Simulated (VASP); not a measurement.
# Ho4S in VASP: a series of runs

Ho4S is run at these levels: PBE; tasks: relaxation of cell and atoms, single point.

Everything below comes from runs of VASP 6.6.1. Logs are shortened: lines on timing, memory, paths and dates and some standing lists are left out, and cuts for length are marked.

## (1) The cell of the first run

Symmetry: I4/mmm, No. 139, tetragonal system. Conventional cell: a = 5.314 Å, b = 5.314 Å, c = 10.104 Å, α = 90.00°, β = 90.00°, γ = 90.00°. Ho (site symmetry 4mm) has 1 S at 2.62 Å and 12 Ho at 3.60 to 3.76 Å within 3.8 Å. Ho (site symmetry mmm) has 2 S at 2.66 Å and 12 Ho at 3.60 to 3.76 Å within 3.8 Å. Within 3.5 Å of S (site symmetry 4/mmm) lie 6 Ho at 2.62 to 2.66 Å.

The cell was generated, and may not be a known phase.

## (2) Relaxation of cell and atoms, PBE

Contents of INCAR:

```
ALGO = Normal
EDIFF = 1E-7
EDIFFG = -0.01
ENCUT = 500
GGA = PE
GGA_COMPAT = False
IBRION = 2
ISIF = 3
ISMEAR = 0
LASPH = True
LCHARG = False
LMAXMIX = 6
LREAL = False
LWAVE = False
NELM = 200
NELMIN = 4
NSW = 100
PREC = Accurate
SIGMA = 0.1
```

Contents of KPOINTS:

```
k-points
0
Gamma
  8 8 8
```

Contents of POSCAR:

```
Ho4S
1.0
   -2.6568849855      2.6568849855      5.0519851971
    2.6568849855     -2.6568849855      5.0519851971
    2.6568849855      2.6568849855     -5.0519851971
Ho S
4 1
Direct
    0.2597612951      0.2597612951      0.0000000000
    0.7402387049      0.7402387049      0.0000000000
    0.5000000000      0.0000000000      0.5000000000
    0.0000000000      0.5000000000      0.5000000000
    0.0000000000      0.0000000000      0.0000000000
```

Potentials or basis: VASP PAW PBE potentials, release 64 (Ho_3, S), 4f in core.

On the command line:

```sh
$ cat potpaw_PBE.64/Ho_3/POTCAR potpaw_PBE.64/S/POTCAR > POTCAR
$ mpirun -np 1 vasp_std > vasp.out
```

OUTCAR:

```text
EDIFF = 1E-7
   EDIFFG = -0.01
   ENCUT = 500
   GGA = PE
   IBRION = 2
   ISIF = 3
   ISMEAR = 0
   LASPH = True
   LREAL = False
   NELM = 200
   NELMIN = 4
   NSW = 100
   PREC = Accurate

 ion  position               nearest neighbor table
   1  0.260  0.260  0.000-   5 2.62   3 3.60   4 3.60   3 3.60   4 3.60   4 3.73   3 3.73   4 3.73
                             3 3.73   2 3.76   2 3.76   2 3.76   2 3.76
   2  0.740  0.740  0.000-   5 2.62   4 3.60   3 3.60   3 3.60   4 3.60   3 3.73   4 3.73   4 3.73
                             3 3.73   1 3.76   1 3.76   1 3.76   1 3.76
   3  0.500  0.000  0.500-   5 2.66   5 2.66   2 3.60   2 3.60   1 3.60   1 3.60   1 3.73   2 3.73
                             2 3.73   1 3.73   4 3.76   4 3.76   4 3.76   4 3.76
   4  0.000  0.500  0.500-   5 2.66   5 2.66   2 3.60   2 3.60   1 3.60   1 3.60   1 3.73   2 3.73
                             1 3.73   2 3.73   3 3.76   3 3.76   3 3.76   3 3.76
   5  0.000  0.000  0.000-   1 2.62   2 2.62   3 2.66   4 2.66   4 2.66   3 2.66

  LATTYP: Found a body centered tetragonal cell.
 ALAT       =     5.3137699710
 C/A-ratio  =     1.9014692863

  Lattice vectors:

 A1 = (  -2.6568849855,   2.6568849855,   5.0519851971)
 A2 = (   2.6568849855,  -2.6568849855,   5.0519851971)
 A3 = (   2.6568849855,   2.6568849855,  -5.0519851971)

Analysis of symmetry for initial positions (statically):
=====================================================================
 Subroutine PRICEL returns:
 Original cell was already a primitive cell.

 Routine SETGRP: Setting up the symmetry group for a
 body centered tetragonal supercell.

 Subroutine GETGRP returns: Found 16 space group operations
 (whereof 16 operations were pure point group operations)
 out of a pool of 16 trial point group operations.

The static configuration has the point symmetry D_4h.

Analysis of symmetry for dynamics (positions and initial velocities):
=====================================================================
 Subroutine PRICEL returns:
 Original cell was already a primitive cell.

 Routine SETGRP: Setting up the symmetry group for a
 body centered tetragonal supercell.

 Subroutine GETGRP returns: Found 16 space group operations
 (whereof 16 operations were pure point group operations)
 out of a pool of 16 trial point group operations.

The dynamic configuration has the point symmetry D_4h.

 Subroutine INISYM returns: Found 16 space group operations
 (whereof 16 operations are pure point group operations),
 and found     1 'primitive' translations

----------------------------------------------------------------------------------------

                                     Primitive cell

  volume of cell :     142.6486

  direct lattice vectors                    reciprocal lattice vectors
    -2.656884986  2.656884986  5.051985197     0.000000000  0.188190307  0.098970995
     2.656884986 -2.656884986  5.051985197     0.188190307  0.000000000  0.098970995
     2.656884986  2.656884986 -5.051985197     0.188190307  0.188190307  0.000000000

  length of vectors
     6.296080533  6.296080533  6.296080533     0.212628430  0.212628430  0.266141284

  position of ions in fractional coordinates (direct lattice)
     0.259761295  0.259761295  0.000000000
     0.740238705  0.740238705  0.000000000
     0.500000000  0.000000000  0.500000000
     0.000000000  0.500000000  0.500000000
     0.000000000  0.000000000  0.000000000

  ion indices of the primitive-cell ions
   primitive index   ion index
                 1           1
                 2           2
                 3           3
                 4           4
                 5           5

----------------------------------------------------------------------------------------

 KPOINTS: k-points

Automatic generation of k-mesh.
 Grid dimensions read from file:
 generate k-points for:    8    8    8

 Generating k-lattice:

  Cartesian coordinates                     Fractional coordinates (reciprocal lattice)
[... 45 lines left out ...]
   ISIF   =      3    stress and relaxation
   ISYM   =      2    0-nonsym 1-usesym 2-fastsym
   POTIM  = 0.5000    time-step for ionic-motion
   TEBEG  =    0.0;   TEEND  =   0.0 temperature during run
   PSTRESS=    0.0 pullay stress
   NELECT =      42.0000    total number of electrons
   NUPDOWN=      -1.0000    fix difference up-down
   EMIN   =  10.00;   EMAX   =-10.00  energy-range for DOS
   EFERMI =   0.00;   METHOD = LEGACY
   ISMEAR =     0;   SIGMA  =   0.10  broadening in eV -4-tet -1-fermi 0-gaus
   EFERMI_NEDOS =   21; number of points for ismear=-14 and -15
   IALGO  =     38    algorithm
   IMIX   =      4    mixing-type and parameters
     AMIX     =   0.40;   BMIX     =  1.00
     AMIX_MAG =   1.60;   BMIX_MAG =  1.00
  volume/ion in A,a.u.               =      28.53       192.53
  Fermi-wavevector in a.u.,A,eV,Ry     =   1.089102  2.058105 16.138471  1.186144
  Thomas-Fermi vector in A             =   2.225298
   LORBIT       =      0    0 simple, 1 ext, 2 COOP (PROOUT), +10 PAW based schemes
   GGA     = PE    functional components
   LHFCALC =     F    Hartree Fock is set to
   AEXX    =    0.0000 exact exchange contribution
   IVDW    =     0    specifies the selected vdW correction
   LEPSILON=     F    determine dielectric tensor
   LRPA    =     F    only Hartree local field effects (RPA)
 conjugate gradient relaxation of ions
 non-spin polarized calculation
 Gauss-broadening in eV      SIGMA  =   0.10
  energy-cutoff  :      500.00
  volume of cell :      142.65
 maximum number of plane-waves:      3643
 NGX is ok and might be reduce to    48
   NGX = 23   NGY = 23   NGZ = 23

--------------------------------------- Ionic step        1  -------------------------------------------

 number of electron      42.0000005 magnetization

 Free energy of the ion-electron system (eV)
  ---------------------------------------------------
  ext. energy  EPLUGINS =         0.00000000
  ---------------------------------------------------
  free energy    TOTEN  =       -25.47617577 eV

  energy without entropy =      -25.43906346  energy(sigma->0) =      -25.45761962

------------------------ aborting loop because EDIFF is reached ----------------------------------------

  FORCE on cell =-STRESS in cart. coord.  units (eV):
  Direction    XX          YY          ZZ          XY          YZ          ZX
  --------------------------------------------------------------------------------------
  -------------------------------------------------------------------------------------
  Total        0.3908633      0.3908633      0.8455343      0.0000000      0.0000000      0.0000000
  in kB        4.3900347      4.3900347      9.4967336      0.0000000      0.0000000      0.0000000
  external PRESSURE =       6.0922677 kB  Pullay stress =       0.0000000 kB
[... 219 lines left out ...]
  energy  without entropy=      -25.4422947779  energy(sigma->0) =      -25.46129519

--------------------------------------- Ionic step        7  -------------------------------------------

 number of electron      42.0000003 magnetization

 Free energy of the ion-electron system (eV)
  ---------------------------------------------------
  ext. energy  EPLUGINS =         0.00000000
  ---------------------------------------------------
  free energy    TOTEN  =       -25.48045808 eV

  energy without entropy =      -25.44241077  energy(sigma->0) =      -25.46143442

 E-fermi :   3.3235     XC(G=0):  -9.7987

 val. band max:        3.3161098089   @ k =   0.0000   0.0000   0.0000
 cond. band min:       3.3331845513   @ k =   0.5000   0.5000   0.2500
 fundamental gap:      0.0170747424
 Fermi energy:         3.3234693548

 k-point     1 :       0.0000    0.0000    0.0000
  band No.  band energies     occupation
      1     -20.9285      2.00000
      2     -20.8411      2.00000
      3     -20.8411      2.00000
      4     -20.8229      2.00000
      5     -20.7136      2.00000
      6     -20.7136      2.00000
[... 661 lines left out ...]
     24       4.6939      0.00000
     25       4.7413      0.00000

 [... further k-points ...]
[... 5 lines left out ...]
  --------------------------------------------------------------------------------------
  -------------------------------------------------------------------------------------
  Total       -0.0077505     -0.0077505     -0.0143127      0.0000000     -0.0000000      0.0000000
  in kB       -0.0860201     -0.0860201     -0.1588522      0.0000000     -0.0000000      0.0000000
  external PRESSURE =      -0.1102974 kB  Pullay stress =       0.0000000 kB
[... 20 lines left out ...]
  FREE ENERGIE OF THE ION-ELECTRON SYSTEM (eV)
  ---------------------------------------------------
  free  energy   TOTEN  =       -25.4804580807 eV

  energy  without entropy=      -25.4424107670  energy(sigma->0) =      -25.46143442

 reached required accuracy - stopping structural energy minimisation
```

It took 16 min on 1 thread of Intel Xeon Platinum 8488C (Sapphire Rapids), shared host; peak memory 0.44 GiB.

Results:

| Quantity | Value |
| --- | --- |
| Free energy | -25.4805 eV |
| Relaxed volume | 28.87 Å³/atom |
| Relaxed cell | a = 6.342 Å, b = 6.342 Å, c = 6.342 Å, α = 130.44°, β = 130.44°, γ = 72.71° |
| Space group after relaxing (to 0.1 Å) | I4/mmm (No. 139) |
| Energy gained by relaxing | 0.9 meV/atom |
| Ionic steps | 7 |
| Pressure after relaxing | 0.0 GPa |
| Largest force after relaxing | 0.005 eV/Å |
| Band gap on the k mesh | zero (bands 21 and 22 overlap by 0.79 eV) |

Forces on the atoms (eV/Å):
```
Ho   0.000  0.000 -0.005
Ho   0.000  0.000  0.005
Ho   0.000  0.000  0.000
Ho   0.000  0.000  0.000
S    0.000  0.000  0.000
```

Step by step:
```tsv
step	energy change (eV)	largest force (eV/Å)	pressure (GPa)	volume (Å³)
1	0.0000	0.0465	0.61	142.65
2	-0.0027	0.0613	-0.31	144.90
3	-0.0034	0.0293	-0.03	144.19
4	-0.0037	0.0350	-0.01	144.16
5	-0.0039	0.0454	0.04	144.09
6	-0.0041	0.0302	0.02	144.19
7	-0.0043	0.0055	-0.01	144.36
```

Final structure:
```
Ho S
1.0
    -2.65822    2.65822    5.10739
     2.65822   -2.65822    5.10739
     2.65822    2.65822   -5.10739
Ho S
4 1
Direct
  0.25877 0.25877 0.00000
  0.74123 0.74123 0.00000
  0.50000 0.00000 0.50000
  0.00000 0.50000 0.50000
  0.00000 0.00000 0.00000
```

Levels at points of the mesh, in eV from the Fermi level:
```tsv
k point	band 17	band 18	band 19	band 20	band 21	band 22	band 23	band 24	band 25
(0.00, 0.00, 0.00)	-3.86	-1.08	-1.00	-0.37	-0.01	-0.01	1.62	1.62	1.78
(0.50, 0.00, 0.00)	-1.87	-1.69	-0.36	-0.30	-0.16	0.09	0.52	1.09	1.30
(0.50, 0.50, 0.00)	-1.28	-1.09	-0.84	-0.35	0.27	0.42	0.68	1.03	1.22
(0.50, 0.50, 0.50)	-2.43	-2.11	-1.49	-0.89	-0.89	-0.20	0.47	1.61	2.48
```

Caveat: spin-orbit coupling is left out, which moves the levels of the heavy elements; the 4f electrons are frozen in the core, so they carry no moment and show no levels; the run has no spin polarisation. Spin polarisation is off, so any magnetic state and its effect on volume and gap are missing.

## (3) Single point, PBE

Contents of INCAR:

```
SYSTEM = Ho4S
ALGO     = Normal         ! electronic algorithm
EDIFF    = 1E-6           ! SCF threshold, eV
ENCUT    = 500            ! plane-wave cutoff, eV
GGA      = PE             ! functional
GGA_COMPAT= .FALSE.      
ISIF     = 2              ! what is computed and relaxed
ISMEAR   = 0              ! smearing method
LASPH    = .TRUE.         ! aspherical terms in the spheres
LCHARG   = .FALSE.        ! write CHGCAR
LMAXMIX  = 6              ! l up to which the mixer works
LREAL    = .FALSE.        ! projectors in reciprocal space
LWAVE    = .FALSE.        ! write WAVECAR
NBANDS   = 29             ! bands
NELM     = 200            ! most SCF steps
PREC     = Accurate       ! precision mode
SIGMA    = 0.2            ! smearing width, eV
```

Contents of KPOINTS:

```
k-points
0
G
  5 5 5
  0 0 0
```

POSCAR is that of step 2.

Potentials or basis: VASP PAW PBE potentials, release 64 (Ho_3, S), 4f in core.

On the command line:

```sh
$ cat potpaw_PBE.64/Ho_3/POTCAR potpaw_PBE.64/S/POTCAR > POTCAR
$ mpirun -np 1 vasp_std > vasp.out
```

Wall time 51 s (1 thread of Intel Xeon 6975P-C (Granite Rapids), shared host); peak memory 0.34 GiB.

The run converged. Its results:

* Free energy: -25.5334 eV
* Pressure: 0.7 GPa
* Largest force: 0.073 eV/Å
* Band gap on the k mesh: zero (bands 21 and 22 overlap by 0.70 eV)

Forces on the atoms (eV/Å):
```
Ho   0.000  0.000  0.073
Ho   0.000  0.000 -0.073
Ho   0.000  0.000  0.000
Ho   0.000  0.000  0.000
S    0.000  0.000  0.000
```

Stress tensor (GPa, compression positive):
```
0.47 0.00 0.00
0.00 0.47 0.00
0.00 0.00 1.08
```

Levels at points of the mesh, in eV from the Fermi level:
```
           k point  band 18  band 19  band 20  band 21  band 22  band 23  band 24  band 25
(0.00, 0.00, 0.00)    -1.09    -1.04    -0.37    -0.02    -0.02     1.60     1.60     1.81
```

Caveat: spin-orbit coupling is left out, which moves the levels of the heavy elements; the 4f electrons are frozen in the core, so they carry no moment and show no levels; the run has no spin polarisation.

## (4) Single point, PBE

This run uses another cell than the first one, of 28.80 Å³/atom.

Contents of INCAR:

```
ALGO     = Normal         # electronic algorithm
EDIFF    = 1E-6           # SCF threshold, eV
ENCUT    = 500            # plane-wave cutoff, eV
GGA      = PE             # functional
GGA_COMPAT= False        
ISIF     = 2              # what is computed and relaxed
ISMEAR   = 0              # smearing method
LASPH    = True           # aspherical terms in the spheres
LCHARG   = False          # write CHGCAR
LMAXMIX  = 6              # l up to which the mixer works
LREAL    = False          # projectors in reciprocal space
LWAVE    = False          # write WAVECAR
NBANDS   = 29             # bands
NELM     = 200            # most SCF steps
PREC     = Accurate       # precision mode
SIGMA    = 0.2            # smearing width, eV
```

Contents of KPOINTS:

```
k-points
0
Gamma
  4 4 4
```

Contents of POSCAR:

```
Ho4S
1.0
   -2.6592393986      2.6589575320      5.0916138574
    2.6592393986     -2.6589575320      5.0916138574
    2.6592393986      2.6589575320     -5.0916138574
Ho S
4 1
Direct
    0.5000000000      0.0000000000      0.5000000000
    0.2575922230      0.2575922230      0.0000000000
    0.7424077770      0.7424077770      0.0000000000
    0.0000000000      0.5000000000      0.5000000000
    0.0000000000      0.0000000000      0.0000000000
```

On the command line:

```sh
$ cat potpaw_PBE.64/Ho_3/POTCAR potpaw_PBE.64/S/POTCAR > POTCAR
$ mpirun -np 1 vasp_std > vasp.out
```

It took 47 s on 1 thread of Intel Xeon 6975P-C (Granite Rapids), shared host; peak memory 0.35 GiB.

It converged, with:

```yaml
Free_energy: -25.5345 eV
Pressure: 0.3 GPa
Largest_force: 0.101 eV/Å
Band_gap_on_the_k_mesh: zero (bands 21 and 22 overlap by 0.79 eV)
```

Forces in eV/Å, atoms in the order of the input:
```
Ho   0.000  0.000  0.000
Ho   0.000  0.000  0.101
Ho   0.000  0.000 -0.101
Ho   0.000  0.000  0.000
S    0.000  0.000  0.000
```

Stress tensor (GPa, compression positive):
```
0.08 0.00 0.00
0.00 0.09 0.00
0.00 0.00 0.72
```

Levels at points of the mesh, in eV from the Fermi level:
| k point | band 19 | band 20 | band 21 | band 22 | band 23 | band 24 |
| --- | --- | --- | --- | --- | --- | --- |
| (0.00, 0.00, 0.00) | -1.01 | -0.37 | -0.02 | -0.02 | 1.61 | 1.61 |
| (0.50, 0.00, 0.00) | -0.36 | -0.30 | -0.16 | 0.07 | 0.51 | 1.10 |
| (0.00, 0.50, 0.00) | -0.36 | -0.30 | -0.16 | 0.07 | 0.51 | 1.10 |
| (0.50, 0.50, 0.00) | -0.85 | -0.33 | 0.27 | 0.43 | 0.68 | 1.04 |
| (0.50, 0.50, 0.50) | -1.50 | -0.91 | -0.91 | -0.20 | 0.47 | 1.66 |

Caveat: spin-orbit coupling is left out, which moves the levels of the heavy elements; the 4f electrons are frozen in the core, so they carry no moment and show no levels; the run has no spin polarisation. With open d or f shells a metallic result of PBE can be an artefact of self-interaction; +U or a hybrid may open a gap.

## (5) Single point, PBE

This run uses another cell than the first one, of 29.15 Å³/atom.

Contents of INCAR:

```
SYSTEM = Ho4S
PREC = Accurate
ENCUT = 500
EDIFF = 1E-6
ISMEAR = 0
SIGMA = 0.2
LREAL = .FALSE.
LASPH = .TRUE.
NELM = 200
ALGO = Normal
ISIF = 2
LWAVE = .FALSE.
LCHARG = .FALSE.
GGA = PE
NBANDS = 29
GGA_COMPAT = .FALSE.
LMAXMIX = 6
```

Contents of KPOINTS:

```
regular mesh
0
G
  5 5 5
  0 0 0
```

Contents of POSCAR:

```
Ho4S
1.0
   -1.9860342490      1.9860342490      9.2364471026
    1.9860342490     -1.9860342490      9.2364471026
    1.9860342490      1.9860342490     -9.2364471026
Ho S
4 1
Direct
    0.2500000000      0.7500000000      0.5000000000
    0.7500000000      0.2500000000      0.5000000000
    0.4110928268      0.4110928268      0.0000000000
    0.5889071732      0.5889071732      0.0000000000
    0.0000000000      0.0000000000      0.0000000000
```

On the command line:

```sh
$ cat potpaw_PBE.64/Ho_3/POTCAR potpaw_PBE.64/S/POTCAR > POTCAR
$ mpirun -np 1 vasp_std > vasp.out
```

Wall time 3.4 min (1 thread of Intel Xeon 6975P-C (Granite Rapids), shared host); peak memory 0.68 GiB.

The run converged. Its results:

* Free energy: -21.7643 eV
* Pressure: 0.3 GPa
* Largest force: 0.019 eV/Å
* Band gap on the k mesh: zero (bands 21 and 22 overlap by 0.59 eV)

Forces in eV/Å, atoms in the order of the input:
```
Ho   0.000  0.000  0.000
Ho   0.000  0.000  0.000
Ho   0.000  0.000  0.019
Ho   0.000  0.000 -0.019
S    0.000  0.000  0.000
```

Stress tensor (GPa, compression positive):
```
0.36 0.00 0.00
0.00 0.36 0.00
0.00 0.00 0.10
```

Levels at points of the mesh, in eV from the Fermi level:
```
           k point  band 17  band 18  band 19  band 20  band 21  band 22  band 23  band 24  band 25  band 26
(0.00, 0.00, 0.00)    -2.90    -2.83    -1.60    -0.80    -0.47    -0.18    -0.13     0.07     0.38     0.38
```

Caveat: spin-orbit coupling is left out, which moves the levels of the heavy elements; the 4f electrons are frozen in the core, so they carry no moment and show no levels; the run has no spin polarisation.

## (6) The runs side by side

| task | cell | k mesh | smearing | gap on the mesh (eV) | pressure (GPa) | largest force (eV/Å) |
| --- | --- | --- | --- | --- | --- | --- |
| relaxation of cell and atoms | relaxed from a = 6.296 Å, angles 130.1, 130.1, 73.3°, 5 atoms, atomic positions A | 8 × 8 × 8 | gaussian 0.1 eV | none | 0.0 | 0.01 |
| single point | a = 6.296 Å, angles 130.1, 130.1, 73.3°, 5 atoms, atomic positions A | 5 × 5 × 5 | gaussian 0.2 eV | none | 0.7 | 0.07 |
| single point | a = 6.330 Å, angles 130.3, 130.3, 72.9°, 5 atoms, atomic positions B | 4 × 4 × 4 | gaussian 0.2 eV | none | 0.3 | 0.10 |
| single point | a = 9.654 Å, angles 156.3, 156.3, 33.8°, 5 atoms, atomic positions C | 5 × 5 × 5 | gaussian 0.2 eV | none | 0.3 | 0.02 |

Alike in all rows: level PBE; potentials or basis VASP PAW PBE potentials, release 64 (Ho_3, S), 4f in core; no spin polarisation; cutoff (eV) 500.

Caveats: spin-orbit coupling is left out, which moves the levels of the heavy elements; the 4f electrons are frozen in the core, so they carry no moment and show no levels; the run has no spin polarisation.

Absolute energies hang on the potentials; compare differences alone.

The gap in the log of VASP goes by the Fermi energy; the results here count the filled bands.